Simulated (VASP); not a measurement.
# Cd (Fd-3m) in VASP: notebook

Cd is run at these levels: PBE; tasks: electric field gradients.

All numbers are computed with VASP 6.6.1; they aren't measurements. Logs are shortened: lines on timing, memory, paths and dates and some standing lists are left out, and cuts for length are marked.

### Step 1. The cell of the first run

It takes space group Fd-3m (No. 227, cubic). The conventional cell has a = 6.567 Å, b = 6.567 Å, c = 6.567 Å, α = 90.00°, β = 90.00°, γ = 90.00°. Within 3.7 Å of Cd (site symmetry -43m) lie 4 Cd at 2.84 Å.

### Step 2. Electric field gradients, PBE (volume scaled by 0.95)

INCAR

```
SYSTEM = Cd
PREC = Accurate
ENCUT = 520
EDIFF = 1E-8
ISMEAR = -1
SIGMA = 0.08
LREAL = .False.
LASPH = .True.
NELM = 60
ALGO = Normal
ISIF = 2
LWAVE = .False.
LCHARG = .False.
GGA = PE
LEFG = .True.
NBANDS = 19
```

KPOINTS

```
regular mesh
0
Gamma
  9 9 9
  0 0 0
```

POSCAR

```
Cd
1.0
    0.0000000000      3.2833788727      3.2833788727
    3.2833788727      0.0000000000      3.2833788727
    3.2833788727      3.2833788727      0.0000000000
Cd
2
Direct
    0.0000000000      0.0000000000      0.0000000000
    0.2500000000      0.2500000000      0.2500000000
```

Potentials or basis: VASP PAW PBE potentials, release 64 (Cd).

Run with:

```sh
cat potpaw_PBE.64/Cd/POTCAR > POTCAR
mpirun -np 1 vasp_std > vasp.out
```

OUTCAR:

```text
SYSTEM = Cd
   PREC = Accurate
   ENCUT = 520
   EDIFF = 1E-8
   ISMEAR = -1
   LREAL = .False.
   LASPH = .True.
   NELM = 60
   ISIF = 2
   GGA = PE

 ion  position               nearest neighbor table
   1  0.000  0.000  0.000-   2 2.84   2 2.84   2 2.84   2 2.84
   2  0.250  0.250  0.250-   1 2.84   1 2.84   1 2.84   1 2.84

  LATTYP: Found a face centered cubic cell.
 ALAT       =     6.5667577454

  Lattice vectors:

 A1 = (   0.0000000000,   3.2833788727,   3.2833788727)
 A2 = (   3.2833788727,   0.0000000000,   3.2833788727)
 A3 = (   3.2833788727,   3.2833788727,   0.0000000000)

Analysis of symmetry for initial positions (statically):
=====================================================================
 Subroutine PRICEL returns:
 Original cell was already a primitive cell.

 Routine SETGRP: Setting up the symmetry group for a
 face centered cubic supercell.

 Subroutine GETGRP returns: Found 48 space group operations
 (whereof 24 operations were pure point group operations)
 out of a pool of 48 trial point group operations.

The static configuration has the point symmetry T_d .
 The point group associated with its full space group is O_h .

Analysis of symmetry for dynamics (positions and initial velocities):
=====================================================================
 Subroutine PRICEL returns:
 Original cell was already a primitive cell.

 Routine SETGRP: Setting up the symmetry group for a
 face centered cubic supercell.

 Subroutine GETGRP returns: Found 48 space group operations
 (whereof 24 operations were pure point group operations)
 out of a pool of 48 trial point group operations.

The dynamic configuration has the point symmetry T_d .
 The point group associated with its full space group is O_h .

 Subroutine INISYM returns: Found 48 space group operations
 (whereof 24 operations are pure point group operations),
 and found     1 'primitive' translations

----------------------------------------------------------------------------------------

                                     Primitive cell

  volume of cell :      70.7934

  direct lattice vectors                    reciprocal lattice vectors
     0.000000000  3.283378873  3.283378873    -0.152282152  0.152282152  0.152282152
     3.283378873  0.000000000  3.283378873     0.152282152 -0.152282152  0.152282152
     3.283378873  3.283378873  0.000000000     0.152282152  0.152282152 -0.152282152

  length of vectors
     4.643398932  4.643398932  4.643398932     0.263760424  0.263760424  0.263760424

  position of ions in fractional coordinates (direct lattice)
     0.000000000  0.000000000  0.000000000
     0.250000000  0.250000000  0.250000000

  ion indices of the primitive-cell ions
   primitive index   ion index
                 1           1
                 2           2

----------------------------------------------------------------------------------------

 KPOINTS: regular mesh

Automatic generation of k-mesh.
 Grid dimensions read from file:
 generate k-points for:    9    9    9

 Generating k-lattice:

  Cartesian coordinates                     Fractional coordinates (reciprocal lattice)
    -0.016920239  0.016920239  0.016920239     0.111111111  0.000000000  0.000000000
     0.016920239 -0.016920239  0.016920239     0.000000000  0.111111111  0.000000000
     0.016920239  0.016920239 -0.016920239     0.000000000  0.000000000  0.111111111

  Length of vectors
     0.029306714  0.029306714  0.029306714

  Shift w.r.t. Gamma in fractional coordinates (k-lattice)
     0.000000000  0.000000000  0.000000000

 Subroutine IBZKPT returns following result:
 ===========================================

 Found     35 irreducible k-points:

 Following reciprocal coordinates:
            Coordinates               Weight
  0.000000  0.000000  0.000000      1.000000
  0.111111  0.000000  0.000000      8.000000
  0.222222  0.000000  0.000000      8.000000
  0.333333  0.000000  0.000000      8.000000
  0.444444  0.000000  0.000000      8.000000
  0.111111  0.111111  0.000000      6.000000
[... 16 lines left out ...]
 -0.333333  0.333333  0.000000     12.000000
  0.444444  0.444444  0.000000      6.000000
 [... further k-points ...]
   k-points           NKPTS =     35   k-points in BZ     NKDIM =     35   number of bands    NBANDS=     19
   number of dos      NEDOS =    301   number of ions     NIONS =      2
   total plane-waves  NPLWV =  46656
   dimension x,y,z NGX =    36 NGY =   36 NGZ =   36
   dimension x,y,z NGXF=    72 NGYF=   72 NGZF=   72
   ions per type =               2
   NGX,Y,Z   is equivalent  to a cutoff of  12.89, 12.89, 12.89 a.u.
   NGXF,Y,Z  is equivalent  to a cutoff of  25.78, 25.78, 25.78 a.u.
 SYSTEM =  Cd
   PREC   = accura    normal or accurate (medium, high low for compatibility)
   ISTART =      0    job   : 0-new  1-cont  2-samecut
   ICHARG =      2    charge: 1-file 2-atom 10-const
   ISPIN  =      1    spin polarized calculation?
   LNONCOLLINEAR =      F non collinear calculations
   LSORBIT =      F    spin-orbit coupling
   LASPH  =      T    aspherical Exc in radial PAW
   ENCUT  =  520.0 eV  38.22 Ry    6.18 a.u.   8.63  8.63  8.63*2*pi/ulx,y,z
   NELM   =     60;   NELMIN=  2; NELMDL= -5     # of ELM steps
   EDIFF  = 0.1E-07   stopping-criterion for ELM
   LREAL  =      F    real-space projection
   EDIFFG = 0.1E-06   stopping-criterion for IOM
   NSW    =      0    number of steps for IOM
   IBRION =     -1    ionic relax: 0-MD 1-quasi-New 2-CG
   NFREE  =      0    steps in history (QN), initial steepest desc. (CG)
   ISIF   =      2    stress and relaxation
   ISYM   =      2    0-nonsym 1-usesym 2-fastsym
   POTIM  = 0.5000    time-step for ionic-motion
   TEBEG  =    0.0;   TEEND  =   0.0 temperature during run
   PSTRESS=    0.0 pullay stress
   NELECT =      24.0000    total number of electrons
   NUPDOWN=      -1.0000    fix difference up-down
   EMIN   =  10.00;   EMAX   =-10.00  energy-range for DOS
   EFERMI =   0.00;   METHOD = LEGACY
   ISMEAR =    -1;   SIGMA  =   0.08  broadening in eV -4-tet -1-fermi 0-gaus
   EFERMI_NEDOS =   21; number of points for ismear=-14 and -15
   IALGO  =     38    algorithm
   IMIX   =      4    mixing-type and parameters
     AMIX     =   0.40;   BMIX     =  1.00
     AMIX_MAG =   1.60;   BMIX_MAG =  1.00
  volume/ion in A,a.u.               =      35.40       238.87
  Fermi-wavevector in a.u.,A,eV,Ry     =   1.141513  2.157147 17.729102  1.303052
  Thomas-Fermi vector in A             =   2.278213
   LORBIT       =      0    0 simple, 1 ext, 2 COOP (PROOUT), +10 PAW based schemes
   GGA     = PE    functional components
   LHFCALC =     F    Hartree Fock is set to
   AEXX    =    0.0000 exact exchange contribution
   IVDW    =     0    specifies the selected vdW correction
   LEPSILON=     F    determine dielectric tensor
   LRPA    =     F    only Hartree local field effects (RPA)
 non-spin polarized calculation
  energy-cutoff  :      520.00
  volume of cell :       70.79
 maximum number of plane-waves:      1932
   NGX = 17   NGY = 17   NGZ = 17

 number of electron      24.0000012 magnetization

 Free energy of the ion-electron system (eV)
  ---------------------------------------------------
  ext. energy  EPLUGINS =         0.00000000
  ---------------------------------------------------
  free energy    TOTEN  =        -0.83886505 eV

  energy without entropy =       -0.81567294  energy(sigma->0) =       -0.82726899

 E-fermi :   0.2684     XC(G=0):  -8.3559

 val. band max:        0.2475236763   @ k =  -0.2222   0.3333   0.1111
 cond. band min:       0.3605142844   @ k =   0.3333   0.2222   0.0000
 fundamental gap:      0.1129906081
 Fermi energy:         0.2684372316

 k-point     1 :       0.0000    0.0000    0.0000
  band No.  band energies     occupation
      1      -8.9329      2.00000
      2      -8.9329      2.00000
      3      -8.9329      2.00000
      4      -8.8774      2.00000
      5      -8.8774      2.00000
      6      -8.1758      2.00000
[... 11 lines left out ...]
     18       5.9473      0.00000
     19       7.3909      0.00000

 k-point     2 :       0.1111    0.0000    0.0000
  band No.  band energies     occupation
      1      -8.9659      2.00000
      2      -8.9659      2.00000
      3      -8.9296      2.00000
      4      -8.8322      2.00000
      5      -8.8322      2.00000
      6      -8.1934      2.00000
[... 476 lines left out ...]
 k-point    24 :       0.4444    0.4444    0.0000
  band No.  band energies     occupation
      1      -9.0087      2.00000
      2      -9.0087      2.00000
      3      -8.9336      2.00000
      4      -8.8073      2.00000
      5      -8.5099      2.00000
      6      -8.3584      2.00000
[... 11 lines left out ...]
     18      11.8691      0.00000
     19      12.8623      0.00000

 [... further k-points ...]
[... 5 lines left out ...]
  --------------------------------------------------------------------------------------
  -------------------------------------------------------------------------------------
  Total        0.4420713      0.4420713      0.4420713      0.0000000     -0.0000000     -0.0000000
  in kB       10.0048343     10.0048343     10.0048343      0.0000000     -0.0000000     -0.0000000
  external PRESSURE =      10.0048343 kB  Pullay stress =       0.0000000 kB

 VOLUME and BASIS-vectors are now :
 -----------------------------------------------------------------------------
  energy-cutoff  :      520.00
  volume of cell :       70.79
      direct lattice vectors                 reciprocal lattice vectors
     0.000000000  3.283378873  3.283378873    -0.152282152  0.152282152  0.152282152
     3.283378873  0.000000000  3.283378873     0.152282152 -0.152282152  0.152282152
     3.283378873  3.283378873  0.000000000     0.152282152  0.152282152 -0.152282152

 POSITION                                       TOTAL-FORCE (eV/Angst)
 -----------------------------------------------------------------------------------
      0.00000      0.00000      0.00000        -0.000000     -0.000000     -0.000000
      1.64169      1.64169      1.64169         0.000000      0.000000      0.000000
 -----------------------------------------------------------------------------------
    total drift:                                0.000000      0.000000      0.000000

  FREE ENERGIE OF THE ION-ELECTRON SYSTEM (eV)
  ---------------------------------------------------
  free  energy   TOTEN  =        -0.8388650493 eV

  energy  without entropy=       -0.8156729356  energy(sigma->0) =       -0.82726899

 Electric field gradients (V/A^2)
---------------------------------------------------------------------
 ion       V_xx      V_yy      V_zz      V_xy      V_xz      V_yz
---------------------------------------------------------------------
   1      -0.000     0.000     0.000     0.002     0.002     0.002
   2       0.000     0.000     0.000     0.002     0.002     0.002
---------------------------------------------------------------------

 Electric field gradients after diagonalization (V/A^2)
 (convention: |V_zz| > |V_xx| > |V_yy|)
----------------------------------------------------------------------
 ion       V_xx      V_yy      V_zz     asymmetry (V_yy - V_xx)/ V_zz
----------------------------------------------------------------------
   1      -0.002    -0.002     0.004       0.000
   2      -0.002    -0.002     0.004       0.000
----------------------------------------------------------------------

           NMR quadrupolar parameters

 Cq : quadrupolar parameter    Cq=e*Q*V_zz/h
 eta: asymmetry parameters     (V_yy - V_xx)/ V_zz
 Q  : nuclear electric quadrupole moment in mb (millibarn)
----------------------------------------------------------------------
 ion       Cq(MHz)       eta       Q (mb)
----------------------------------------------------------------------
   1       0.000       0.000       1.000
   2       0.000       0.000       1.000
----------------------------------------------------------------------
```

Wall time 36 s (1 thread of Intel Xeon Platinum 8488C (Sapphire Rapids), shared host); peak memory 0.21 GiB.

What came out:

| Property | Result |
| --- | --- |
| Free energy | -0.8389 eV |
| Pressure | 1.0 GPa |
| Band gap on the k mesh | zero (band 12 reaches 4.75 eV, above the bottom of band 13 at -0.18 eV) |

Levels at points of the mesh, in eV from the Fermi level:
```tsv
k point	band 9	band 10	band 11	band 12	band 13	band 14	band 15	band 16
(0.00, 0.00, 0.00)	-8.27	-8.27	-6.49	4.48	4.48	4.48	5.26	5.68
```

Caveat: without QUAD_EFG the Cq values of the log hold for a quadrupole moment of 1 mb, not for the nuclei.

### Step 3. Electric field gradients, PBE (volume scaled by 0.95)

INCAR

```
PREC     = Accurate       # precision mode
ENCUT    = 520            # plane-wave cutoff, eV
EDIFF    = 1E-8           # SCF threshold, eV
ISMEAR   = -1             # smearing method
SIGMA    = 0.08           # smearing width, eV
LREAL    = F              # projectors in reciprocal space
LASPH    = T              # aspherical terms in the spheres
NELM     = 60             # most SCF steps
ALGO     = Normal         # electronic algorithm
ISIF     = 2              # what is computed and relaxed
LWAVE    = F              # write WAVECAR
LCHARG   = F              # write CHGCAR
GGA      = PE             # functional
LEFG     = T            
NBANDS   = 19             # bands
```

KPOINTS

```
regular mesh
0
Gamma
  9 9 9
```

POSCAR is that of step 2.

Potentials or basis: VASP PAW PBE potentials, release 64 (Cd).

Run with:

```sh
cat potpaw_PBE.64/Cd/POTCAR > POTCAR
mpirun -np 1 vasp_std > vasp.out
```

OUTCAR:

```text
PREC = Accurate
   ENCUT = 520
   EDIFF = 1E-8
   ISMEAR = -1
   LREAL = F
   LASPH = T
   NELM = 60
   ISIF = 2
   GGA = PE

 ion  position               nearest neighbor table
   1  0.000  0.000  0.000-   2 2.84   2 2.84   2 2.84   2 2.84
   2  0.250  0.250  0.250-   1 2.84   1 2.84   1 2.84   1 2.84

  LATTYP: Found a face centered cubic cell.
 ALAT       =     6.5667577454

  Lattice vectors:

 A1 = (   0.0000000000,   3.2833788727,   3.2833788727)
 A2 = (   3.2833788727,   0.0000000000,   3.2833788727)
 A3 = (   3.2833788727,   3.2833788727,   0.0000000000)

Analysis of symmetry for initial positions (statically):
=====================================================================
 Subroutine PRICEL returns:
 Original cell was already a primitive cell.

 Routine SETGRP: Setting up the symmetry group for a
 face centered cubic supercell.

[... 716 lines left out ...]
  energy-cutoff  :      520.00
  volume of cell :       70.79
      direct lattice vectors                 reciprocal lattice vectors
     0.000000000  3.283378873  3.283378873    -0.152282152  0.152282152  0.152282152
     3.283378873  0.000000000  3.283378873     0.152282152 -0.152282152  0.152282152
     3.283378873  3.283378873  0.000000000     0.152282152  0.152282152 -0.152282152

 POSITION                                       TOTAL-FORCE (eV/Angst)
 -----------------------------------------------------------------------------------
      0.00000      0.00000      0.00000        -0.000000     -0.000000     -0.000000
      1.64169      1.64169      1.64169         0.000000      0.000000      0.000000
 -----------------------------------------------------------------------------------
    total drift:                                0.000000      0.000000      0.000000

  FREE ENERGIE OF THE ION-ELECTRON SYSTEM (eV)
  ---------------------------------------------------
  free  energy   TOTEN  =        -0.8388650493 eV

  energy  without entropy=       -0.8156729356  energy(sigma->0) =       -0.82726899

 Electric field gradients (V/A^2)
---------------------------------------------------------------------
 ion       V_xx      V_yy      V_zz      V_xy      V_xz      V_yz
---------------------------------------------------------------------
   1      -0.000     0.000     0.000     0.002     0.002     0.002
   2       0.000     0.000     0.000     0.002     0.002     0.002
---------------------------------------------------------------------

 Electric field gradients after diagonalization (V/A^2)
 (convention: |V_zz| > |V_xx| > |V_yy|)
----------------------------------------------------------------------
 ion       V_xx      V_yy      V_zz     asymmetry (V_yy - V_xx)/ V_zz
----------------------------------------------------------------------
   1      -0.002    -0.002     0.004       0.000
   2      -0.002    -0.002     0.004       0.000
----------------------------------------------------------------------

           NMR quadrupolar parameters

 Cq : quadrupolar parameter    Cq=e*Q*V_zz/h
 eta: asymmetry parameters     (V_yy - V_xx)/ V_zz
 Q  : nuclear electric quadrupole moment in mb (millibarn)
----------------------------------------------------------------------
 ion       Cq(MHz)       eta       Q (mb)
----------------------------------------------------------------------
   1       0.000       0.000       1.000
   2       0.000       0.000       1.000
----------------------------------------------------------------------
```

It took 37 s on 1 thread of Intel Xeon Platinum 8488C (Sapphire Rapids), shared host; peak memory 0.21 GiB.

Results:

* Free energy: -0.8389 eV
* Pressure: 1.0 GPa
* Band gap on the k mesh: zero (band 12 reaches 4.75 eV, above the bottom of band 13 at -0.18 eV)

Caveat: without QUAD_EFG the Cq values of the log hold for a quadrupole moment of 1 mb, not for the nuclei.

(Continued in part 2 of 2.)
